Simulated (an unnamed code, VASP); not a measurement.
This is a calculation of W2C for VASP 6.6.1.

Contents of INCAR:

```
PREC     = Accurate       # precision mode
ENCUT    = 600            # plane-wave cutoff, eV
EDIFF    = 1E-6           # SCF threshold, eV
ISMEAR   = -1             # smearing method
SIGMA    = 0.05           # smearing width, eV
LREAL    = F              # projectors in reciprocal space
LASPH    = T              # aspherical terms in the spheres
NELM     = 120            # most SCF steps
ALGO     = Normal         # electronic algorithm
ISIF     = 2              # what is computed and relaxed
LWAVE    = F              # write WAVECAR
LCHARG   = F              # write CHGCAR
GGA      = PE             # functional
NBANDS   = 23             # bands
GGA_COMPAT= F
```

Contents of KPOINTS:

```
regular mesh
0
Gamma
  10 10 6
```

The input POSCAR:

```
W2C
1.0
    3.0494406880      0.0000000000      0.0000000000
   -1.5247203440      2.6408931031      0.0000000000
    0.0000000000      0.0000000000      4.6470282083
W C
2 1
Direct
    0.6666666667      0.3333333333      0.2536690000
    0.3333333333      0.6666666667      0.7463310000
    0.0000000000      0.0000000000      0.0000000000
```

Potentials or basis: VASP PAW PBE potentials, release 64 (W_sv, C).

Launch:

```bash
$ cat potpaw_PBE.64/W_sv/POTCAR potpaw_PBE.64/C/POTCAR > POTCAR
$ mpirun -np 1 vasp_std > vasp.out
```

Task: Translate it to the unnamed code. Potentials there: all-electron LAPW, scalar-relativistic.

Result: As run (the cutoff follows the program's own potentials):

Contents of input.yaml:

```yaml
crystal:
  lattice:
    - [3.049440688, 0.0, 0.0]
    - [-1.524720344, 2.6408931031, 0.0]
    - [0.0, 0.0, 4.6470282083]
  atoms:
    - { symbol: W, position: [0.6666666667, 0.3333333333, 0.253669] }
    - { symbol: W, position: [0.3333333333, 0.6666666667, 0.746331] }
    - { symbol: C, position: [0.0, 0.0, 0.0] }
kpoints:
  mp_grid: { grid: [10, 10, 6] }
scf:
  occupations: { method: fermi_dirac, width: 0.05 }
hamiltonian:
  xc: pbe
  pseudopotentials: { kind: all_electron, lapw: { basis_error: 0.001 } }
output:
  forces: true
  stress: true
  eigenvalues: true
```

Potentials or basis: all-electron LAPW, scalar-relativistic.

Run with:

```bash
$ dft run input.yaml --threads 2 --pin off --max-ram 5120MiB --backend cpu --events-out ev --progress --plain --runs-dir out
```

Both were run:

|  | VASP | unnamed code | unnamed code less VASP |
| --- | --- | --- | --- |
| gap on the k mesh at the Fermi level (eV) | none | none | - |
| pressure (GPa) | 6.0 | 5.2 | -0.78 |
| traceless stress, the component that is largest in VASP (GPa) | 1.05 | 1.07 | +0.016 |
| rms of the force components (eV/Å) | 0.111 | 0.088 | -0.0225 |

Atom by atom the forces differ by 0.023 eV/Å (rms over components). A gap of «none» marks a metal or a gap that the smearing closes. The unnamed code ran all-electron here, and VASP with PAW potentials.

Spin-orbit coupling is off throughout.

Cost of the runs:

- unnamed code: 34 s of wall time on 2 threads of an AMD EPYC 7R43 (Zen 3), started by `dft run input.yaml --threads 2 --pin off --max-ram 5120MiB --backend cpu --events-out ev --progress --plain --runs-dir out`.

Each time is that of a single run on a shared host, so it is rough. A time includes anything else that the run computed. The unnamed code was a development build. These times show the scale of the cost.
